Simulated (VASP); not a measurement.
Write the native input for VASP 6.6.1 that does the following.

```yaml
Task: single point
Functional: HSE06
Potentials_or_basis: VASP PAW PBE potentials, release 64 (Sr_sv, O)
Cutoff: 520 eV
k_mesh: 6 × 6 × 4
Occupations: gaussian, width 0.01 eV
Spin: no spin polarisation
Dipole_correction: no
Grid_for_exact_exchange_PRECFOCK: Normal
Further_INCAR_settings: ALGO = Normal; EDIFF = 1e-07; NBANDS = 24
Share_of_exact_exchange: 0.25
Screening_parameter: 0.2079 1/Å
```

Crystal: SrO.

```
Sr O
1.0
     4.27003    0.00000    0.00000
    -2.13502    3.69796    0.00000
     0.00000    0.00000    5.14445
Sr O
2 2
Direct
  0.33333 0.66667 0.93750
  0.66667 0.33333 0.43750
  0.33333 0.66667 0.43750
  0.66667 0.33333 0.93750
```

One way to write it, as run:

POSCAR

```
SrO
1.0
    4.2700309529      0.0000000000      0.0000000000
   -2.1350154765      3.6979552802      0.0000000000
    0.0000000000      0.0000000000      5.1444468270
Sr O
2 2
Direct
    0.3333333333      0.6666666667     -0.0625000000
    0.6666666667      0.3333333333      0.4375000000
    0.3333333333      0.6666666667      0.4375000000
    0.6666666667      0.3333333333      0.9375000000
```

INCAR.step1

```
  ALGO = Normal
  EDIFF = 1E-5
  ENCUT = 520
  GGA = PE
  ISIF = 2
  ISMEAR = 0
  KPAR = 4
  LASPH = T
  LCHARG = F
  LREAL = F
  LWAVE = T
  NBANDS = 24
  NELM = 100
  PREC = Accurate
  SIGMA = 0.01
```

INCAR.step2

```
  ALGO = Normal
  EDIFF = 1E-7
  ENCUT = 520
  GGA = PE
  HFSCREEN = 0.2079
  ISIF = 2
  ISMEAR = 0
  ISTART = 1
  KPAR = 4
  LASPH = T
  LCHARG = F
  LHFCALC = T
  LREAL = F
  LWAVE = F
  NBANDS = 24
  NELM = 100
  PREC = Accurate
  PRECFOCK = Normal
  SIGMA = 0.01
```

KPOINTS

```
k-points
0
Gamma
  6 6 4
```

Potentials or basis: VASP PAW PBE potentials, release 64 (Sr_sv, O).

Run with:

```sh
$ cat potpaw_PBE.64/Sr_sv/POTCAR potpaw_PBE.64/O/POTCAR > POTCAR
$ cp INCAR.step1 INCAR
$ mpirun -np 4 vasp_std > vasp.out
$ cp INCAR.step2 INCAR
$ mpirun -np 4 vasp_std > vasp.out
```

It gave:

```json
{"Pressure": "0.1 GPa", "Band gap on the k mesh": "3.98 eV"}
```

Caveat: the structure was generated, so it needn't be the stable form of SrO; the PAW data sets were made with another functional, which shifts forces and pressure a little.

Wall time 97 min on 4 MPI ranks on AMD EPYC 7R43 64-Core Processor (Zen 3), on a shared host, peak memory 0.32 GiB a rank.
